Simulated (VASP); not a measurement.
# Al3Cu (P1) in VASP: single point with PBEsol

Aim: the single point of Al3Cu with PBEsol.

Program: VASP 6.6.1. These are calculated values, not measurements. Logs are shortened: lines on timing, memory, paths and dates and some standing lists are left out, and cuts for length are marked.

**1. The cell of the first run**

The typed cell holds 4 atoms: a = 3.897 Å, b = 3.925 Å, c = 3.901 Å, α = 90.56°, β = 90.02°, γ = 90.86°.

**2. Single point, PBEsol**

Input file INCAR:

```
ALGO     = Normal         # electronic algorithm
EDIFF    = 1E-6           # SCF threshold, eV
ENCUT    = 600            # plane-wave cutoff, eV
GGA      = PS             # functional
GGA_COMPAT= F            
ISIF     = 2              # what is computed and relaxed
ISMEAR   = 0              # smearing method
LASPH    = T              # aspherical terms in the spheres
LCHARG   = F              # write CHGCAR
LREAL    = F              # projectors in reciprocal space
LWAVE    = F              # write WAVECAR
NBANDS   = 18             # bands
NELM     = 120            # most SCF steps
PREC     = Accurate       # precision mode
SIGMA    = 0.05           # smearing width, eV
```

Input file KPOINTS:

```
k-points
0
Gamma
  4 4 4
```

Input file POSCAR:

```
Al3Cu
1.0
    3.8967137441     -0.0294807011     -0.0005989983
   -0.0294807011      3.9244673334     -0.0191879131
   -0.0005989983     -0.0191879131      3.9006571498
Al Cu
3 1
Direct
    0.9826600000      0.5063300000      0.4882500000
    0.4948000000      0.0026000000      0.4934700000
    0.4877900000      0.4844100000      0.9961200000
    0.0053300000      0.9805500000      0.0039900000
```

Potentials or basis: VASP PAW PBE potentials, release 64 (Al, Cu).

Started as:

```bash
$ cat potpaw_PBE.64/Al/POTCAR potpaw_PBE.64/Cu/POTCAR > POTCAR
$ mpirun -np 1 vasp_std > vasp.out
```

OUTCAR:

```text
EDIFF = 1E-6
   ENCUT = 600
   GGA = PS
   ISIF = 2
   ISMEAR = 0
   LASPH = T
   LREAL = F
   NELM = 120
   PREC = Accurate

 ion  position               nearest neighbor table
   1  0.983  0.506  0.488-   4 2.67   3 2.72   2 2.72   4 2.73   2 2.74   3 2.75   3 2.77   2 2.77
                             4 2.79   3 2.80   2 2.83   4 2.90
   2  0.495  0.003  0.493-   4 2.70   3 2.71   1 2.72   3 2.72   1 2.74   4 2.76   4 2.76   1 2.77
                             3 2.80   4 2.82   1 2.83   3 2.84
   3  0.488  0.484  0.996-   4 2.71   2 2.71   1 2.72   2 2.72   4 2.73   1 2.75   1 2.77   4 2.78
                             1 2.80   2 2.80   2 2.84   4 2.85
   4  0.005  0.981  0.004-   1 2.67   2 2.70   3 2.71   3 2.73   1 2.73   2 2.76   2 2.76   3 2.78
                             1 2.79   2 2.82   3 2.85   1 2.90

  LATTYP: Found a triclinic cell.
 ALAT       =     5.4887889189
 B/A-ratio  =     0.7099608611
 C/A-ratio  =     0.7106675894
 COS(alpha) =     0.0002700553
 COS(beta)  =     0.0072038327
 COS(gamma) =     0.6991813011

  Lattice vectors:

 A1 = (   3.8672330430,   3.8949866323,  -0.0197869114)
 A2 = (   3.8967137441,  -0.0294807011,  -0.0005989983)
 A3 = (   0.0005989983,   0.0191879131,  -3.9006571498)

Analysis of symmetry for initial positions (statically):
=====================================================================
 Subroutine PRICEL returns:
 Original cell was already a primitive cell.

 Routine SETGRP: Setting up the symmetry group for a
 triclinic supercell.

 Subroutine GETGRP returns: Found  1 space group operations
 (whereof  1 operations were pure point group operations)
 out of a pool of  2 trial point group operations.

The static configuration has the point symmetry C_1 .

Analysis of symmetry for dynamics (positions and initial velocities):
=====================================================================
 Subroutine PRICEL returns:
 Original cell was already a primitive cell.

 Routine SETGRP: Setting up the symmetry group for a
 triclinic supercell.

 Subroutine GETGRP returns: Found  1 space group operations
 (whereof  1 operations were pure point group operations)
 out of a pool of  2 trial point group operations.

The dynamic configuration has the point symmetry C_1 .

 Subroutine INISYM returns: Found  1 space group operations
 (whereof  1 operations are pure point group operations),
 and found     1 'primitive' translations

[... 98 lines left out ...]
   EDIFF  = 0.1E-05   stopping-criterion for ELM
   LREAL  =      F    real-space projection
   EDIFFG = 0.1E-04   stopping-criterion for IOM
   NSW    =      0    number of steps for IOM
   IBRION =     -1    ionic relax: 0-MD 1-quasi-New 2-CG
   NFREE  =      0    steps in history (QN), initial steepest desc. (CG)
   ISIF   =      2    stress and relaxation
   ISYM   =      2    0-nonsym 1-usesym 2-fastsym
   POTIM  = 0.5000    time-step for ionic-motion
   TEBEG  =    0.0;   TEEND  =   0.0 temperature during run
   PSTRESS=    0.0 pullay stress
   NELECT =      20.0000    total number of electrons
   NUPDOWN=      -1.0000    fix difference up-down
   EMIN   =  10.00;   EMAX   =-10.00  energy-range for DOS
   EFERMI =   0.00;   METHOD = LEGACY
   ISMEAR =     0;   SIGMA  =   0.05  broadening in eV -4-tet -1-fermi 0-gaus
   EFERMI_NEDOS =   21; number of points for ismear=-14 and -15
   IALGO  =     38    algorithm
   IMIX   =      4    mixing-type and parameters
     AMIX     =   0.40;   BMIX     =  1.00
     AMIX_MAG =   1.60;   BMIX_MAG =  1.00
  volume/ion in A,a.u.               =      14.91       100.63
  Fermi-wavevector in a.u.,A,eV,Ry     =   1.137341  2.149264 17.599757  1.293546
  Thomas-Fermi vector in A             =   2.274046
   LORBIT       =      0    0 simple, 1 ext, 2 COOP (PROOUT), +10 PAW based schemes
   GGA     = PS    functional components
   LHFCALC =     F    Hartree Fock is set to
   AEXX    =    0.0000 exact exchange contribution
   IVDW    =     0    specifies the selected vdW correction
   LEPSILON=     F    determine dielectric tensor
   LRPA    =     F    only Hartree local field effects (RPA)
 non-spin polarized calculation
 Gauss-broadening in eV      SIGMA  =   0.05
  energy-cutoff  :      600.00
  volume of cell :       59.65
 maximum number of plane-waves:      2000
   NGX = 15   NGY = 15   NGZ = 15

 number of electron      20.0000002 magnetization

 Free energy of the ion-electron system (eV)
  ---------------------------------------------------
  ext. energy  EPLUGINS =         0.00000000
  ---------------------------------------------------
  free energy    TOTEN  =       -16.43622807 eV

  energy without entropy =      -16.43335174  energy(sigma->0) =      -16.43478990

 E-fermi :   8.4286     XC(G=0): -10.8852

 val. band max:        8.3955098603   @ k =   0.0000   0.0000   0.2500
 cond. band min:       8.4453004242   @ k =   0.0000   0.2500   0.0000
 fundamental gap:      0.0497905639
 Fermi energy:         8.4285550320

 k-point     1 :       0.0000    0.0000    0.0000
  band No.  band energies     occupation
      1      -2.9207      2.00000
      2       3.9785      2.00000
      3       4.0065      2.00000
      4       4.7063      2.00000
      5       4.7119      2.00000
      6       4.7195      2.00000
[... 481 lines left out ...]
      5       4.4190      2.00000
      6       4.4374      2.00000
[... 10 lines left out ...]
     17      16.3550      0.00000
     18      17.5259      0.00000

 [... further k-points ...]

------------------------ aborting loop because EDIFF is reached ----------------------------------------

  FORCE on cell =-STRESS in cart. coord.  units (eV):
  Direction    XX          YY          ZZ          XY          YZ          ZX
  --------------------------------------------------------------------------------------
  -------------------------------------------------------------------------------------
  Total       -0.6685198     -0.1313497     -0.5484525      0.5268583      0.2609812      0.0359574
  in kB      -17.9573817     -3.5282370    -14.7322053     14.1521536      7.0103228      0.9658655
  external PRESSURE =     -12.0726080 kB  Pullay stress =       0.0000000 kB

 VOLUME and BASIS-vectors are now :
 -----------------------------------------------------------------------------
  energy-cutoff  :      600.00
  volume of cell :       59.65
      direct lattice vectors                 reciprocal lattice vectors
     3.896713744 -0.029480701 -0.000598998     0.256641092  0.001928134  0.000048895
    -0.029480701  3.924467333 -0.019187913     0.001928134  0.254832266  0.001253854
    -0.000598998 -0.019187913  3.900657150     0.000048895  0.001253854  0.256373234

 POSITION                                       TOTAL-FORCE (eV/Angst)
 -----------------------------------------------------------------------------------
      3.81393      1.94874      1.89419         0.233104     -0.102378      0.167508
      1.92772     -0.01385      1.92451        -0.121526     -0.183814      0.051288
      1.88590      1.86756      3.87594        -0.018753      0.217280     -0.134553
     -0.00814      3.84790     -0.00325        -0.092826      0.068912     -0.084243
 -----------------------------------------------------------------------------------
    total drift:                               -0.000314      0.000684     -0.000421

  FREE ENERGIE OF THE ION-ELECTRON SYSTEM (eV)
  ---------------------------------------------------
  free  energy   TOTEN  =       -16.4362280716 eV

  energy  without entropy=      -16.4333517379  energy(sigma->0) =      -16.43478990
```

OSZICAR:

```text
N       E                     dE             d eps       ncg     rms          rms(c)
DAV:   1     0.762706895433E+02    0.76271E+02   -0.90567E+03  1306   0.129E+03
DAV:   2    -0.146942647060E+02   -0.90965E+02   -0.84760E+02  1334   0.227E+02
DAV:   3    -0.193596311264E+02   -0.46654E+01   -0.44732E+01  1766   0.559E+01
DAV:   4    -0.194866903290E+02   -0.12706E+00   -0.12618E+00  1854   0.724E+00
DAV:   5    -0.194895421983E+02   -0.28519E-02   -0.28516E-02  1816   0.110E+00    0.189E+01
DAV:   6    -0.264861143961E+02   -0.69966E+01   -0.10941E+02  1432   0.273E+02    0.170E+01
DAV:   7    -0.174638808399E+02    0.90222E+01   -0.21548E+01  1640   0.805E+01    0.625E+00
DAV:   8    -0.164566672480E+02    0.10072E+01   -0.25890E+00  1760   0.502E+01    0.103E+00
DAV:   9    -0.164405526765E+02    0.16115E-01   -0.30801E-01  2026   0.967E+00    0.450E-01
DAV:  10    -0.164449424125E+02   -0.43897E-02   -0.15060E-02  1990   0.191E+00    0.733E-01
DAV:  11    -0.164425558801E+02    0.23865E-02   -0.55441E-04  1996   0.713E-01    0.627E-01
DAV:  12    -0.164362479316E+02    0.63079E-02   -0.20481E-02  1646   0.493E+00    0.841E-02
DAV:  13    -0.164362893194E+02   -0.41388E-04   -0.13616E-03  1902   0.398E-01    0.678E-02
DAV:  14    -0.164362547086E+02    0.34611E-04   -0.27179E-05  1934   0.136E-01    0.427E-02
DAV:  15    -0.164362308070E+02    0.23902E-04   -0.12127E-04  1648   0.381E-01    0.166E-02
DAV:  16    -0.164362281431E+02    0.26639E-05   -0.13464E-05  1950   0.966E-02    0.312E-03
DAV:  17    -0.164362280716E+02    0.71546E-07   -0.28337E-07   834   0.154E-02
   1 F= -.16436228E+02 E0= -.16434790E+02  d E =-.287633E-02
```

Wall time 34 s (1 thread of Intel Xeon 8481C, shared host); peak memory 0.2 GiB.

What came out:

- Free energy: -16.4362 eV
- Pressure: -1.2 GPa
- Largest force: 0.305 eV/Å
- Band gap on the k mesh: zero (bands 10 and 11 overlap by 3.30 eV)

Forces in eV/Å, atoms in the order of the input:
```
Al   0.233 -0.102  0.168
Al  -0.122 -0.184  0.051
Al  -0.019  0.217 -0.135
Cu  -0.093  0.069 -0.084
```

Levels at points of the mesh, in eV from the Fermi level:
| k point | band 8 | band 9 | band 10 | band 11 | band 12 | band 13 |
| --- | --- | --- | --- | --- | --- | --- |
| (0.00, 0.00, 0.00) | -2.52 | -2.50 | -0.72 | 0.28 | 0.38 | 6.09 |
| (0.50, 0.00, 0.00) | 0.06 | 0.08 | 0.16 | 0.21 | 0.58 | 1.75 |
| (0.00, 0.50, 0.00) | 0.06 | 0.12 | 0.14 | 0.20 | 0.64 | 1.81 |
| (0.50, 0.50, 0.00) | -3.43 | -3.19 | 1.16 | 2.71 | 2.89 | 3.26 |
| (0.00, 0.00, 0.50) | -0.07 | 0.05 | 0.17 | 0.30 | 0.64 | 1.77 |
| (0.50, 0.00, 0.50) | -3.42 | -3.19 | 1.10 | 2.64 | 2.76 | 3.16 |
| (0.00, 0.50, 0.50) | -3.43 | -3.19 | 1.20 | 2.72 | 2.85 | 3.24 |
| (0.50, 0.50, 0.50) | -3.50 | -3.49 | -2.56 | -2.10 | -2.05 | -1.97 |

Caveat: the k points lie up to 0.40 Å⁻¹ apart, too coarse for converged energies and pressures of a metal; the PAW data sets were made with another functional, which shifts forces and pressure a little.

The gap in the log of VASP goes by the Fermi energy; the results here count the filled bands.